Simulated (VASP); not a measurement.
# AlN in VASP: notebook, part 2 of 2

VASP 6.6.1. Earlier steps stand in the parts before.

## 3. Single point, PBE, collinear spin, ferromagnetic start

File INCAR:

```
SYSTEM = AlN
ALGO = Normal ; EDIFF = 1E-6
ENCUT = 520 ; GGA = PE
ISIF = 2 ; ISMEAR = 0
ISPIN = 2 ; LASPH = .TRUE.
LCHARG = .FALSE. ; LORBIT = 11
LREAL = .FALSE. ; LWAVE = .FALSE.
MAGMOM = 0 0 0 0 1 1 1 1 ; NBANDS = 30
NELM = 150 ; PREC = Accurate
SIGMA = 0.1
```

File KPOINTS:

```
k-points
0
G
  4 4 4
  0 0 0
```

File POSCAR:

```
AlN
1.0
   -2.8843183850      2.8843183850      2.4842419478
    2.8843183850     -2.8843183850      2.4842419478
    2.8843183850      2.8843183850     -2.4842419478
Al N
4 4
Direct
    0.4938329137      0.4938329137      0.4062623730
    0.0875705407      0.0875705407      0.5937376270
    0.5061670863      0.9124294593      0.0000000000
    0.9124294593      0.5061670863      0.0000000000
    0.0000000000      0.3063521491      0.3063521491
    0.0000000000      0.6936478509      0.6936478509
    0.3063521491      0.0000000000      0.3063521491
    0.6936478509      0.0000000000      0.6936478509
```

Potentials or basis: VASP PAW PBE potentials, release 64 (Al, N).

Launch:

```sh
cat potpaw_PBE.64/Al/POTCAR potpaw_PBE.64/N/POTCAR > POTCAR
mpirun -np 1 vasp_std > vasp.out
```

OUTCAR:

```text
SYSTEM = AlN
   EDIFF = 1E-6
   ENCUT = 520
   GGA = PE
   ISIF = 2
   ISMEAR = 0
   ISPIN = 2
   LASPH = .TRUE.
   LORBIT = 11
   LREAL = .FALSE.
   NELM = 150
   PREC = Accurate

 ion  position               nearest neighbor table
   1  0.494  0.494  0.406-   5 1.95   7 1.95   6 2.00   8 2.00   2 2.60   2 2.60   4 2.96   3 2.96
                             3 2.96   4 2.96   3 3.13   4 3.13   2 3.31
   2  0.088  0.088  0.594-   6 1.95   8 1.95   7 2.00   5 2.00   1 2.60   1 2.60   4 2.96   4 2.96
                             3 2.96   3 2.96   4 3.13   3 3.13   1 3.31
   3  0.506  0.912  0.000-   8 1.95   5 1.95   7 2.00   6 2.00   4 2.60   4 2.60   2 2.96   1 2.96
                             1 2.96   2 2.96   1 3.13   2 3.13   4 3.31
   4  0.912  0.506  0.000-   6 1.95   7 1.95   5 2.00   8 2.00   3 2.60   3 2.60   2 2.96   1 2.96
                             1 2.96   2 2.96   1 3.13   2 3.13   3 3.31
   5  0.000  0.306  0.306-   1 1.95   3 1.95   2 2.00   4 2.00
[... 1048 lines left out ...]
      0.00000      1.76723      0.00000        -0.000000      0.025159     -0.000000
      0.00000      4.00140      0.00000         0.000000     -0.025159      0.000000
 -----------------------------------------------------------------------------------
    total drift:                                0.000000      0.000000      0.000001

  FREE ENERGIE OF THE ION-ELECTRON SYSTEM (eV)
  ---------------------------------------------------
  free  energy   TOTEN  =       -49.3182996650 eV

  energy  without entropy=      -49.3079627393  energy(sigma->0) =      -49.31313120

 total charge

# of ion       s       p       d       tot
------------------------------------------
    1        0.345   0.392   0.000   0.736
    2        0.345   0.392   0.000   0.736
    3        0.345   0.392   0.000   0.736
    4        0.345   0.392   0.000   0.736
    5        1.269   2.452   0.000   3.721
    6        1.269   2.452   0.000   3.721
    7        1.269   2.452   0.000   3.721
    8        1.269   2.452   0.000   3.721
--------------------------------------------------
tot          6.455  11.376   0.000  17.831

 magnetization (x)

# of ion       s       p       d       tot
------------------------------------------
    1       -0.000   0.000   0.000   0.000
    2       -0.000   0.000   0.000   0.000
    3       -0.000   0.000   0.000   0.000
    4       -0.000   0.000   0.000   0.000
    5        0.004   0.078   0.000   0.082
    6        0.004   0.078   0.000   0.082
    7        0.004   0.078   0.000   0.082
    8        0.004   0.078   0.000   0.082
--------------------------------------------------
tot          0.014   0.315   0.000   0.329
```

It took 56 s on 1 thread of Intel Xeon Platinum 8259CL at 2.50GHz (Skylake/Cascade Lake), shared host; peak memory 0.25 GiB.

What came out:

| Property | Result |
| --- | --- |
| Free energy | -49.3183 eV |
| Pressure | 0.2 GPa |
| Largest force | 0.025 eV/Å |
| Net moment | 0.45 μB per cell |
| Site moments | Al +0.00; N +0.08 μB |
| Valence electrons inside the program's atomic spheres | Al 0.74; N 3.72 |

Forces on the atoms (eV/Å):
```
Al   0.004  0.004  0.006
Al  -0.004 -0.004  0.006
Al   0.004 -0.004 -0.006
Al  -0.004  0.004 -0.006
N    0.025  0.000  0.000
N   -0.025  0.000  0.000
N    0.000  0.025  0.000
N    0.000 -0.025  0.000
```

Caveat: the k points lie up to 0.42 Å⁻¹ apart; a moment this small can come from the mesh or the smearing.

## 4. Single point, PBE

File INCAR:

```
SYSTEM = AlN
PREC = Accurate
ENCUT = 520
EDIFF = 1E-6
ISMEAR = 0
SIGMA = 0.1
LREAL = .False.
LASPH = .True.
NELM = 80
ALGO = Normal
ISIF = 2
LWAVE = .False.
LCHARG = .False.
GGA = PE
NBANDS = 26
```

File KPOINTS:

```
Automatic mesh
0
Gamma
  10 10 10
  0 0 0
```

File POSCAR:

```
AlN
1.0
   -2.8845528807      2.8845528807      2.4850145331
    2.8845528807     -2.8845528807      2.4850145331
    2.8845528807      2.8845528807     -2.4850145331
Al N
4 4
Direct
    0.4935191006      0.4935191006      0.4061924579
    0.0873266427      0.0873266427      0.5938075421
    0.5064808994      0.9126733573      0.0000000000
    0.9126733573      0.5064808994      0.0000000000
    0.0000000000      0.3072862472      0.3072862472
    0.0000000000      0.6927137528      0.6927137528
    0.3072862472      0.0000000000      0.3072862472
    0.6927137528      0.0000000000      0.6927137528
```

Launch:

```sh
cat potpaw_PBE.64/Al/POTCAR potpaw_PBE.64/N/POTCAR > POTCAR
mpirun -np 1 vasp_std > vasp.out
```

It took 2.3 min on 1 thread of Intel Xeon Platinum 8259CL at 2.50GHz (Skylake/Cascade Lake), shared host; peak memory 0.3 GiB.

The run converged. Its results:

```yaml
Free_energy: -49.3597 eV
Pressure: -0.2 GPa
Band_gap_on_the_k_mesh: zero (bands 16 and 17 overlap by 0.90 eV)
```

Levels at points of the mesh, in eV from the Fermi level:
```
           k point  band 14  band 15  band 16  band 17  band 18  band 19
(0.00, 0.00, 0.00)    -2.42    -1.47    -0.78    -0.78     3.06     3.13
(0.50, 0.00, 0.00)    -2.32    -1.37     0.07     0.21     0.84     2.43
(0.50, 0.50, 0.00)    -3.34    -2.85    -1.00     1.36     1.76     1.92
(0.50, 0.50, 0.50)    -2.36    -2.03     0.01     0.01     2.80     2.80
```

## 5. The runs side by side

```tsv
spin	cell	k mesh	gap on the mesh (eV)	pressure (GPa)	largest force (eV/Å)
off	a = 4.776 Å, angles 105.7, 105.7, 117.3°, 8 atoms, atomic positions A	6 × 6 × 6	none	0.0	0.03
collinear, ferromagnetic start	a = 4.776 Å, angles 105.7, 105.7, 117.3°, 8 atoms, atomic positions A	4 × 4 × 4	none	0.2	0.03
off	a = 4.777 Å, angles 105.7, 105.7, 117.3°, 8 atoms, atomic positions B	10 × 10 × 10	none	-0.2	-
```

Alike in all rows: task single point; level PBE; potentials or basis VASP PAW PBE potentials, release 64 (Al, N); cutoff (eV) 520; smearing gaussian 0.1 eV.

Caveats: some runs use coarse meshes; a moment this small can come from the mesh or the smearing (at least some runs).

Absolute energies hang on the potentials; compare differences alone.
